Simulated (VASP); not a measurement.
# Be2NiO2 (Immm) in VASP: single point with PBE

Aim: the single point of Be2NiO2 with PBE.

Everything below comes from runs of VASP 6.6.1. Logs are shortened: lines on timing, memory, paths and dates and some standing lists are left out, and cuts for length are marked.

## (1) The cell of the first run

It takes space group Immm (No. 71, orthorhombic). Conventional cell: a = 2.591 Å, b = 3.490 Å, c = 8.416 Å, α = 90.00°, β = 90.00°, γ = 90.00°. Within 2.6 Å of Ni (site symmetry mmm) lie 4 O at 1.77 Å and 2 Be at 2.47 Å and 2 Ni at 2.59 Å. Be (site symmetry mm2) has 4 O at 1.80 to 1.82 Å and 6 Be at 2.29 to 2.59 Å and 1 Ni at 2.47 Å within 2.6 Å. O (site symmetry mm2) has 2 Ni at 1.77 Å and 4 Be at 1.80 to 1.82 Å and 3 O at 2.42 to 2.59 Å within 2.6 Å.

## (2) Single point, PBE

File POSCAR:

```
Be2NiO2
1.0
    0.0000000000      2.5911780000      0.0000000000
    3.4900240000      0.0000000000      0.0000000000
    1.7450120000      1.2955890000     -4.2079830000
Ni Be O
1 2 2
Direct
    0.0000000000      0.5000000000      0.0000000000
    0.2930000000      0.7930000000      0.4140000000
    0.7070000000      0.2070000000      0.5860000000
    0.3560000000      0.3560000000      0.2880000000
    0.6440000000      0.6440000000      0.7120000000
```

File INCAR.step1:

```
SYSTEM = Be2NiO2
PREC     = Accurate       ! precision mode
ENCUT    = 520            ! plane-wave cutoff, eV
EDIFF    = 1E-6           ! SCF threshold, eV
ISMEAR   = -1             ! smearing method
SIGMA    = 0.1            ! smearing width, eV
LREAL    = .FALSE.        ! projectors in reciprocal space
LASPH    = .TRUE.         ! aspherical terms in the spheres
NELM     = 120            ! most SCF steps
ALGO     = Normal         ! electronic algorithm
ISIF     = 2              ! what is computed and relaxed
LWAVE    = .FALSE.        ! write WAVECAR
LCHARG   = .TRUE.         ! write CHGCAR
LMAXMIX  = 4              ! l up to which the mixer works
GGA      = PE             ! functional
NBANDS   = 21             ! bands
GGA_COMPAT= .FALSE.      
NEDOS    = 2001           ! points of the DOS
LORBIT   = 11             ! projections on sites
```

File KPOINTS.step1:

```
regular mesh
0
G
  8 8 8
  0 0 0
```

File INCAR.step2:

```
SYSTEM = Be2NiO2
PREC     = Accurate       ! precision mode
ENCUT    = 520            ! plane-wave cutoff, eV
EDIFF    = 1E-6           ! SCF threshold, eV
ISMEAR   = -5             ! smearing method
SIGMA    = 0.1            ! smearing width, eV
LREAL    = .FALSE.        ! projectors in reciprocal space
LASPH    = .TRUE.         ! aspherical terms in the spheres
NELM     = 120            ! most SCF steps
ALGO     = Normal         ! electronic algorithm
ISIF     = 2              ! what is computed and relaxed
LWAVE    = .FALSE.        ! write WAVECAR
LCHARG   = .FALSE.        ! write CHGCAR
LMAXMIX  = 4              ! l up to which the mixer works
GGA      = PE             ! functional
LORBIT   = 11             ! projections on sites
NBANDS   = 21             ! bands
NEDOS    = 1001           ! points of the DOS
ICHARG   = 11             ! starting density
GGA_COMPAT= .FALSE.
```

File KPOINTS.step2:

```
regular mesh
0
G
  12 12 12
  0 0 0
```

Potentials or basis: VASP PAW PBE potentials, release 64 (Ni, Be, O).

Run with:

```console
$ cat potpaw_PBE.64/Ni/POTCAR potpaw_PBE.64/Be/POTCAR potpaw_PBE.64/O/POTCAR > POTCAR
$ cp INCAR.step1 INCAR
$ cp KPOINTS.step1 KPOINTS
$ mpirun -np 1 vasp_std > vasp.out
$ cp INCAR.step2 INCAR
$ cp KPOINTS.step2 KPOINTS
$ mpirun -np 1 vasp_std > vasp.out
```

OUTCAR:

```text
SYSTEM = Be2NiO2
   PREC = Accurate
   ENCUT = 520
   EDIFF = 1E-6
   ISMEAR = -5
   LREAL = .FALSE.
   LASPH = .TRUE.
   NELM = 120
   ISIF = 2
   GGA = PE
   LORBIT = 11
   ICHARG = 11

 ion  position               nearest neighbor table
   1  0.000  0.500  0.000-   5 1.77   4 1.77   5 1.77   4 1.77   2 2.47   3 2.47
   2  0.293  0.793  0.414-   5 1.80   5 1.80   4 1.82   4 1.82   3 2.29   3 2.29   3 2.29   3 2.29
                             1 2.47
   3  0.707  0.207  0.586-   4 1.80   4 1.80   5 1.82   5 1.82   2 2.29   2 2.29   2 2.29   2 2.29
                             1 2.47
   4  0.356  0.356  0.288-   1 1.77   1 1.77   3 1.80   3 1.80   2 1.82   2 1.82
   5  0.644  0.644  0.712-   1 1.77   1 1.77   2 1.80   2 1.80   3 1.82   3 1.82

  LATTYP: Found a body centered orthorhombic cell.
 ALAT       =     2.5911780000
 B/A-ratio  =     1.3468870143
 C/A-ratio  =     3.2479304780

  Lattice vectors:

 A1 = (   1.7450120000,   1.2955890000,   4.2079830000)
 A2 = (  -1.7450120000,  -1.2955890000,   4.2079830000)
 A3 = (   1.7450120000,  -1.2955890000,  -4.2079830000)

Analysis of symmetry for initial positions (statically):
=====================================================================
 Subroutine PRICEL returns:
 Original cell was already a primitive cell.

 Routine SETGRP: Setting up the symmetry group for a
 body centered orthorhombic supercell.

 Subroutine GETGRP returns: Found  8 space group operations
 (whereof  8 operations were pure point group operations)
 out of a pool of  8 trial point group operations.

The static configuration has the point symmetry D_2h.

Analysis of symmetry for dynamics (positions and initial velocities):
=====================================================================
 Subroutine PRICEL returns:
 Original cell was already a primitive cell.

 Routine SETGRP: Setting up the symmetry group for a
 body centered orthorhombic supercell.

 Subroutine GETGRP returns: Found  8 space group operations
 (whereof  8 operations were pure point group operations)
 out of a pool of  8 trial point group operations.

The dynamic configuration has the point symmetry D_2h.

 Subroutine INISYM returns: Found  8 space group operations
 (whereof  8 operations are pure point group operations),
 and found     1 'primitive' translations

----------------------------------------------------------------------------------------

                                     Primitive cell
[... 109 lines left out ...]
   PSTRESS=    0.0 pullay stress
   NELECT =      26.0000    total number of electrons
   NUPDOWN=      -1.0000    fix difference up-down
   EMIN   =  10.00;   EMAX   =-10.00  energy-range for DOS
   EFERMI =   0.00;   METHOD = LEGACY
   ISMEAR =    -5;   SIGMA  =   0.10  broadening in eV -4-tet -1-fermi 0-gaus
   EFERMI_NEDOS =   21; number of points for ismear=-14 and -15
   IALGO  =     38    algorithm
   IMIX   =      4    mixing-type and parameters
     AMIX     =   0.40;   BMIX     =  1.00
     AMIX_MAG =   1.60;   BMIX_MAG =  1.00
  volume/ion in A,a.u.               =       7.61        51.36
  Fermi-wavevector in a.u.,A,eV,Ry     =   1.441892  2.724781 28.287227  2.079053
  Thomas-Fermi vector in A             =   2.560473
   LORBIT       =     11    0 simple, 1 ext, 2 COOP (PROOUT), +10 PAW based schemes
   GGA     = PE    functional components
   LHFCALC =     F    Hartree Fock is set to
   AEXX    =    0.0000 exact exchange contribution
   IVDW    =     0    specifies the selected vdW correction
   LEPSILON=     F    determine dielectric tensor
   LRPA    =     F    only Hartree local field effects (RPA)
 non-spin polarized calculation
 Fermi weights with tetrahedron method with Bloechl corrections
  energy-cutoff  :      520.00
  volume of cell :       38.05
 maximum number of plane-waves:      1043

 number of electron      25.9999991 magnetization

 Free energy of the ion-electron system (eV)
  ---------------------------------------------------
  ext. energy  EPLUGINS =         0.00000000
  ---------------------------------------------------
  free energy    TOTEN  =       -24.72094161 eV

  energy without entropy =      -24.72094161  energy(sigma->0) =      -24.72094161

 E-fermi :  10.2790     XC(G=0): -11.9913

 val. band max:       10.2999700132   @ k =  -0.0833  -0.2500   0.3333
 cond. band min:      10.1817176108   @ k =  -0.4167  -0.4167   0.0833
 fundamental gap:     -0.1182524024
 Fermi energy:        10.2790004094

 k-point     1 :       0.0000    0.0000    0.0000
  band No.  band energies     occupation
      1     -14.5533      2.00000
      2     -12.5453      2.00000
      3      -1.8780      2.00000
      4      -0.7758      2.00000
      5       1.0739      2.00000
      6       1.8128      2.00000
[... 565 lines left out ...]
     20      18.4070      0.00000
     21      20.5194      0.00000

 [... further k-points ...]

------------------------ aborting loop because EDIFF is reached ----------------------------------------

  FORCE on cell =-STRESS in cart. coord.  units (eV):
  Direction    XX          YY          ZZ          XY          YZ          ZX
  --------------------------------------------------------------------------------------
  -------------------------------------------------------------------------------------
  Total       -0.8897619     20.6681412     14.2148516      0.0000000      0.0000000      0.0000000
  in kB      -37.4614652    870.1865444    598.4850067      0.0000000      0.0000000      0.0000000
  external PRESSURE =     477.0700286 kB  Pullay stress =       0.0000000 kB

 VOLUME and BASIS-vectors are now :
 -----------------------------------------------------------------------------
  energy-cutoff  :      520.00
  volume of cell :       38.05
      direct lattice vectors                 reciprocal lattice vectors
     0.000000000  2.591178000  0.000000000     0.000000000  0.385924857  0.118821773
     3.490024000  0.000000000  0.000000000     0.286530981  0.000000000  0.118821773
     1.745012000  1.295589000 -4.207983000     0.000000000  0.000000000 -0.237643546

 POSITION                                       TOTAL-FORCE (eV/Angst)
 -----------------------------------------------------------------------------------
      1.74501      0.00000      0.00000         0.000000      0.000000      0.000000
      3.49002      1.29559     -1.74210         0.000000     -0.000000      1.297431
      1.74501      2.59118     -2.46588        -0.000000      0.000000     -1.297431
      1.74501      1.29559     -1.21190        -0.000000      0.000000     -7.815053
      3.49002      2.59118     -2.99608         0.000000     -0.000000      7.815053
 -----------------------------------------------------------------------------------
    total drift:                                0.000000      0.000000     -0.000000

  FREE ENERGIE OF THE ION-ELECTRON SYSTEM (eV)
  ---------------------------------------------------
  free  energy   TOTEN  =       -24.7209416079 eV

  energy  without entropy=      -24.7209416079  energy(sigma->0) =      -24.72094161

 total charge

# of ion       s       p       d       tot
------------------------------------------
    1        0.493   0.746   8.736   9.975
    2        0.352   0.612   0.000   0.965
    3        0.352   0.612   0.000   0.965
    4        1.584   3.568   0.000   5.153
    5        1.584   3.568   0.000   5.153
--------------------------------------------------
tot          4.367   9.107   8.736  22.210
```

OUTCAR.step1:

```text
SYSTEM = Be2NiO2
   PREC = Accurate
   ENCUT = 520
   EDIFF = 1E-6
   ISMEAR = -1
   LREAL = .FALSE.
   LASPH = .TRUE.
   NELM = 120
   ISIF = 2
   GGA = PE
   LORBIT = 11

 ion  position               nearest neighbor table
   1  0.000  0.500  0.000-   5 1.77   4 1.77   5 1.77   4 1.77   2 2.47   3 2.47
[... 813 lines left out ...]
  free  energy   TOTEN  =       -24.7723005334 eV

  energy  without entropy=      -24.6844898431  energy(sigma->0) =      -24.72839519

 total charge

# of ion       s       p       d       tot
------------------------------------------
    1        0.493   0.746   8.734   9.973
    2        0.352   0.613   0.000   0.965
    3        0.352   0.613   0.000   0.965
    4        1.584   3.569   0.000   5.153
    5        1.584   3.569   0.000   5.153
--------------------------------------------------
tot          4.365   9.110   8.734  22.209
```

Run time: 5 min. Hardware: 1 thread of Intel Xeon (Emerald Rapids), shared host; peak memory 0.33 GiB.

Results:

* Valence electrons inside the program's atomic spheres: Ni 9.97; Be 0.96; O 5.15

Caveat: the run has no spin polarisation. Spin polarisation is off, so any magnetic state and its effect on volume and gap are missing.
